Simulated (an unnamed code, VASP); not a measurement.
**Two plane-wave programs on In3Pd5**

Contents of INCAR:

```
PREC = Accurate
ENCUT = 520
EDIFF = 1E-6
ISMEAR = -1
SIGMA = 0.1
LREAL = Auto
LASPH = T
NELM = 100
ALGO = Normal
ISIF = 2
LWAVE = F
LCHARG = F
NBANDS = 103
KPAR = 2
```

File KPOINTS:

```
Automatic mesh
0
Gamma
  3 6 8
```

The input POSCAR:

```
In3Pd5
1.0
   11.0480153200      0.0000000000      0.0000000000
    0.0000000000      5.6142364600      0.0000000000
    0.0000000000      0.0000000000      4.2497764900
Pd In
10 6
Direct
    0.2300000000      0.0900000000      0.0000000000
    0.7700000000      0.9100000000      0.0000000000
    0.7300000000      0.4100000000      0.0000000000
    0.2700000000      0.5900000000      0.0000000000
    0.0000000000      0.5000000000      0.0000000000
    0.5000000000      0.0000000000      0.0000000000
    0.3900000000      0.3200000000      0.5000000000
    0.6100000000      0.6800000000      0.5000000000
    0.8900000000      0.1800000000      0.5000000000
    0.1100000000      0.8200000000      0.5000000000
    0.1500000000      0.3400000000      0.5000000000
    0.8500000000      0.6600000000      0.5000000000
    0.6500000000      0.1600000000      0.5000000000
    0.3500000000      0.8400000000      0.5000000000
    0.0000000000      0.0000000000      0.0000000000
    0.5000000000      0.5000000000      0.0000000000
```

Input for the unnamed code:

```yaml
crystal:
  lattice:
    - [11.04801532, 0.0, 0.0]
    - [0.0, 5.61423646, 0.0]
    - [0.0, 0.0, 4.24977649]
  atoms:
    - { symbol: Pd, position: [0.23, 0.09, 0.0] }
    - { symbol: Pd, position: [0.77, 0.91, 0.0] }
    - { symbol: Pd, position: [0.73, 0.41, 0.0] }
    - { symbol: Pd, position: [0.27, 0.59, 0.0] }
    - { symbol: In, position: [0.15, 0.34, 0.5] }
    - { symbol: In, position: [0.85, 0.66, 0.5] }
    - { symbol: In, position: [0.65, 0.16, 0.5] }
    - { symbol: In, position: [0.35, 0.84, 0.5] }
    - { symbol: Pd, position: [0.0, 0.5, 0.0] }
    - { symbol: Pd, position: [0.5, 0.0, 0.0] }
    - { symbol: Pd, position: [0.39, 0.32, 0.5] }
    - { symbol: Pd, position: [0.61, 0.68, 0.5] }
    - { symbol: Pd, position: [0.89, 0.18, 0.5] }
    - { symbol: Pd, position: [0.11, 0.82, 0.5] }
    - { symbol: In, position: [0.0, 0.0, 0.0] }
    - { symbol: In, position: [0.5, 0.5, 0.0] }
  symmetry: { tolerance: 0.0003 }
kpoints:
  mp_grid: { grid: [3, 6, 8], shift: [0, 0, 0] }
magnetization:
  spin_polarized: false
scf:
  occupations: { method: fermi_dirac }
  lower_state_search: "off"
  max_iter: 200
hamiltonian:
  pseudopotentials: { kind: paw }
  xc: lda
basis:
  ecutwfc: 420
  fft_grid_basis: typed
output:
  forces: true
  stress: true
  eigenvalues: true
  bader: true
  populations: true
  elf: true
  write_potential: true
  volumetric_format: npy
  dos:
    e_range: [-12, 8]
    de: 0.05
    projected: { site_lists: { In: [In], Pd: [Pd] } }
checkpoint:
  read: saved_state
```

Alike in both runs: task single point; functional LDA; k mesh 3 × 6 × 8; no spin polarisation.

```csv
,VASP,unnamed code
version,VASP 6.6.1,unnamed code
potentials or method,"VASP PAW LDA potentials, release 64 (Pd, In_d)",PAW plane waves
plane-wave cutoff (eV),520,420
occupations,"fermi-dirac, width 0.1 eV",fermi-dirac
valence electrons in the cell,178,258
```

|  | VASP | unnamed code | unnamed code less VASP |
| --- | --- | --- | --- |
| pressure (GPa) | -3.1 | -3.6 | -0.49 |
| rms of the force components (eV/Å) | 0.384 | 0.374 | -0.0098 |

LDA's correlation is that of Perdew and Zunger in VASP and of Perdew and Wang (1992) in the unnamed code. VASP's potentials hold 178 valence electrons a cell and the unnamed code's 258, so a difference there can come from the potentials and not from the codes.
